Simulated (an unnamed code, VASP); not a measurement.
**MoS2 in VASP and in the unnamed code**

```
CELL_PARAMETERS angstrom
3.14917 0.00000 0.00000
-1.57458 2.72726 0.00000
0.00000 0.00000 12.08985
ATOMIC_POSITIONS crystal
Mo 0.33333 0.66667 0.25000
Mo 0.66667 0.33333 0.75000
S 0.33333 0.66667 0.62049
S 0.66667 0.33333 0.12049
S 0.33333 0.66667 0.87951
S 0.66667 0.33333 0.37951
```

Alike in both runs: task relaxation of cell and atoms; functional PBE; k mesh 12 × 12 × 4; occupations gaussian, width 0.02 eV; no spin polarisation.

|  | VASP | unnamed code |
| --- | --- | --- |
| version | VASP 6.6.1 | unnamed code |
| potentials or method | VASP PAW PBE potentials, release 64 (Mo_sv, S) | scalar-relativistic, plane waves, PAW |
| plane-wave cutoff (eV) | 600 | 420 |
| valence electrons in the cell | 52 | 52 |

```tsv
	VASP	unnamed code	unnamed code less VASP
gap on the k mesh at the Fermi level, each at its own relaxed structure (eV)	1.37	1.43	+0.061
relaxed volume (Å³/atom)	20.69	21.54	+0.844
relaxed length of the cell vector where the two differ most in proportion (Å)	14.134	14.707	+0.5731
```

Noted on VASP's run: the volume moved by over 15 %.

Run times:

- unnamed code: 80 s of wall time on 2 threads of an Arm Neoverse V2, started by `dft run input.yaml --threads 2 --pin off --max-ram 5120MiB --backend cpu --events-out ev --progress --plain --runs-dir out`.

Each time is that of a single run on a shared host, so it is rough. The unnamed code's time covers its whole relaxation, of 15 steps. The unnamed code was a development build.
